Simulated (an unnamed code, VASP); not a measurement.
# MgSe in VASP and in the unnamed code

```xyz
2
Lattice="0.0000 2.7363 2.8936 2.7363 0.0000 2.8936 2.7363 2.7363 0.0000" Properties=species:S:1:pos:R:3 pbc="T T T"
Mg    0.0000    0.0000    0.0000
Se    2.7363    2.7363    2.8936
```

Change from the starting cell: uniaxial_z strain +5.8%.

Alike in both runs: task single point; functional PBE; k mesh 8 × 8 × 8; occupations fermi-dirac, width 0.02 eV; no spin polarisation.

|  | VASP | unnamed code |
| --- | --- | --- |
| version | VASP 6.6.1 | unnamed code |
| potentials or method | VASP PAW PBE potentials, release 64 (Mg, Se) | plane waves, PAW |
| plane-wave cutoff (eV) | 600 | 420 |
| valence electrons in the cell | 8 | 26 |

|  | VASP | unnamed code | unnamed code less VASP |
| --- | --- | --- | --- |
| gap on the k mesh at the Fermi level (eV) | 1.48 | 1.50 | +0.024 |
| pressure (GPa) | -1.8 | -1.7 | +0.12 |
| traceless stress, the component that is largest in VASP (GPa) | -2.22 | -2.23 | -0.009 |

The functional is the same, so the differences come from potentials, cutoffs and numerics. VASP's potentials hold 8 valence electrons a cell and the unnamed code's 26, so a difference there can come from the potentials and not from the codes.

Time and hardware:

|  | VASP | unnamed code |
| --- | --- | --- |
| wall time | not given | 0.82 s |
| run on | 1 core | 4 threads |
| processor | Intel Xeon 8259CL | Arm Neoverse V2 |
| launch command | `mpirun -np 1 vasp_std > vasp.out` | `dft run input.yaml --threads 4 --pin off --max-ram 4608MiB --backend cpu --events-out ev --progress --plain --runs-dir out` |

Each time is that of a single run on a host shared with other jobs, which can slow it. A time includes anything else that the run computed. The unnamed code was a development build. These times show the scale of the cost.
